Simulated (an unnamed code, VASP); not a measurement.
**One calculation of C, two programs**

File INCAR:

```
PREC     = Accurate       # precision mode
ENCUT    = 520            # plane-wave cutoff, eV
EDIFF    = 1E-6           # SCF threshold, eV
ISMEAR   = 0              # smearing method
SIGMA    = 0.05           # smearing width, eV
LREAL    = F              # projectors in reciprocal space
LASPH    = T              # aspherical terms in the spheres
NELM     = 80             # most SCF steps
ALGO     = Normal         # electronic algorithm
ISIF     = 2              # what is computed and relaxed
LWAVE    = F              # write WAVECAR
LCHARG   = F              # write CHGCAR
NBANDS   = 26             # bands
```

File KPOINTS:

```
Automatic mesh
0
Gamma
  12 12 4
```

POSCAR

```
C
1.0
    2.5477576841      0.0000000000      0.0000000000
   -1.2738788420      2.2064228771      0.0000000000
    0.0000000000      0.0000000000      7.8306598603
C
8
Direct
    0.0000000000      0.0000000000      0.0856321665
    0.0000000000      0.0000000000      0.5856321665
    0.0000000000      0.0000000000      0.4143678335
    0.0000000000      0.0000000000      0.9143678335
    0.3333333333      0.6666666667      0.1612235000
    0.6666666667      0.3333333333      0.6612235000
    0.3333333333      0.6666666667      0.3387765000
    0.6666666667      0.3333333333      0.8387765000
```

Input for the unnamed code:

```yaml
crystal:
  lattice:
    - [2.5477576841, 0.0, 0.0]
    - [-1.273878842, 2.2064228771, 0.0]
    - [0.0, 0.0, 7.8306598603]
  atoms:
    - { symbol: C, position: [0.0, 0.0, 0.0856321665] }
    - { symbol: C, position: [0.0, 0.0, 0.5856321665] }
    - { symbol: C, position: [0.0, 0.0, 0.4143678335] }
    - { symbol: C, position: [0.0, 0.0, 0.9143678335] }
    - { symbol: C, position: [0.3333333333, 0.6666666667, 0.1612235] }
    - { symbol: C, position: [0.6666666667, 0.3333333333, 0.6612235] }
    - { symbol: C, position: [0.3333333333, 0.6666666667, 0.3387765] }
    - { symbol: C, position: [0.6666666667, 0.3333333333, 0.8387765] }
basis:
  ecutwfc: 520.0
kpoints:
  mp_grid: { grid: [12, 12, 4] }
hamiltonian:
  xc: lda
  pseudopotentials: { kind: paw, paw: { folder: soft_1 } }
scf:
  occupations: { method: gaussian, width: 0.05 }
output:
  forces: true
  stress: true
  eigenvalues: true
```

Change from the starting cell: mode 21 frozen in at -0.060 Å, strain +e along z and -e/2 along x and y -0.0467.

Alike in both runs: task single point; functional LDA; k mesh 12 × 12 × 4; occupations gaussian, width 0.05 eV; no spin polarisation.

```csv
,VASP,unnamed code
version,VASP 6.6.1,unnamed code
potentials or method,"VASP PAW LDA potentials, release 64 (C), cutoff 520 eV","scalar-relativistic, plane waves, PAW"
valence electrons in the cell,32,32
```

VASP gave:

* gap on the k mesh at the Fermi level (eV): 2.62
* least direct gap on the mesh (eV): 2.62
* pressure (GPa): 17.8
* traceless stress, the component that is largest in VASP (GPa): 89.89
* rms of the force components (eV/Å): 3.717

Problem. Estimate the unnamed code's values.

Solution. gap on the k mesh at the Fermi level (eV): 2.62; least direct gap on the mesh (eV): 2.62; pressure (GPa): 16.2; traceless stress, the component that is largest in VASP (GPa): 89.33; rms of the force components (eV/Å): 3.701.

LDA's correlation is that of Perdew and Zunger in VASP and of Perdew and Wang (1992) in the unnamed code. Atom by atom the forces differ by 0.017 eV/Å (rms over components).

Time and hardware:

|  | unnamed code | VASP |
| --- | --- | --- |
| wall time | 4.6 s | not given |
| run on | 2 threads | 1 core |
| processor | Arm Neoverse N1 | AMD EPYC 9R45 (Zen 5) |
| launch command | `dft run input.yaml --threads 2 --pin off --max-ram 4096MiB --backend cpu --events-out ev --progress --plain --runs-dir out` | `mpirun -np 1 vasp_std > vasp.out` |

Each run was timed once on a shared host, so it is rough. A run may also have computed things that aren't shown. The unnamed code was a development build. These times show the scale of the cost.
